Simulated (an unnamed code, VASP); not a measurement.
**C3N in VASP and in the unnamed code**

INCAR

```
SYSTEM = C3N
ALGO = Normal ; EDIFF = 1E-6
EDIFFG = -0.015 ; ENCUT = 600
GGA = PE ; IBRION = 2
ISIF = 3 ; ISMEAR = 0
IVDW = 12 ; LASPH = .True.
LCHARG = .False. ; LREAL = .False.
LWAVE = .False. ; NELM = 100
NSW = 80 ; PREC = Accurate
SIGMA = 0.02
```

KPOINTS

```
k-points
0
Gamma
  8 4 4
  0 0 0
```

POSCAR

```
C3N
1.0
   -1.4156691258     -2.4520108525      0.0000000000
   -4.2470073773      2.4520108525      0.0000000000
    0.0000000000      0.0000000000     -4.9782195863
C N
6 2
Direct
    0.0000000000      0.6666666667      0.5910253301
    0.5000000000      0.1666666667      0.5910253301
    0.5000000000      0.1666666667      0.9089746699
    0.5000000000      0.8333333333      0.0910253301
    0.0000000000      0.3333333333      0.4089746699
    0.5000000000      0.8333333333      0.4089746699
    0.0000000000      0.6666666667      0.9089746699
    0.0000000000      0.3333333333      0.0910253301
```

Input for the unnamed code:

```yaml
crystal:
  lattice:
    - [-1.4156691258, -2.4520108525, 0.0]
    - [-4.2470073773, 2.4520108525, 0.0]
    - [0.0, 0.0, -4.9782195863]
  atoms:
    - { symbol: C, position: [0.0, 0.6666666667, 0.5910253301] }
    - { symbol: C, position: [0.5, 0.1666666667, 0.5910253301] }
    - { symbol: "N", position: [0.0, 0.6666666667, 0.9089746699] }
    - { symbol: C, position: [0.5, 0.1666666667, 0.9089746699] }
    - { symbol: "N", position: [0.0, 0.3333333333, 0.0910253301] }
    - { symbol: C, position: [0.5, 0.8333333333, 0.0910253301] }
    - { symbol: C, position: [0.0, 0.3333333333, 0.4089746699] }
    - { symbol: C, position: [0.5, 0.8333333333, 0.4089746699] }
basis:
  ecutwfc: 420
kpoints:
  mp_grid: { grid: [8, 4, 4] }
hamiltonian:
  xc: pbe
  dispersion: d3bj
scf:
  occupations: { method: gaussian, width: 0.02 }
output:
  forces: true
  stress: true
  eigenvalues: true
  write_density: true
  write_potential: true
  elf: true
  volumetric_format: npy
relax:
  adjacent_minimum: "off"
  f_tol: 0.015
  max_steps: 60
  cell: { stress_tol: 0.15 }
```

Alike in both runs: task relaxation of cell and atoms; functional PBE; dispersion D3(BJ); k mesh 8 × 4 × 4; occupations gaussian, width 0.02 eV; no spin polarisation.

|  | VASP | unnamed code |
| --- | --- | --- |
| version | VASP 6.6.1 | unnamed code |
| potentials or method | VASP PAW PBE potentials, release 64 (C, N), cutoff 600 eV | scalar-relativistic, plane waves, PAW |
| valence electrons in the cell | 34 | 34 |

```tsv
	VASP	unnamed code	unnamed code less VASP
gap on the k mesh at the Fermi level, each at its own relaxed structure (eV)	1.84	1.85	+0.015
relaxed volume (Å³/atom)	5.91	5.91	+0.001
relaxed cell length with the largest relative difference (Å)	4.679	4.684	+0.0051
```

The unnamed code's warnings: dispersion switch in reach.

Noted on VASP's run: the volume moved by over 15 %.

Run times:

- unnamed code: 33 s of wall time on 1 thread of an Intel Xeon 6975P-C (Granite Rapids), started by `dft run input.yaml --threads 1 --pin off --max-ram 2560MiB --backend cpu --events-out ev --progress --plain --runs-dir out`.

Each run was timed once on a shared host, so it is rough. The unnamed code's time covers its whole relaxation, of 13 steps. The unnamed code was a development build.
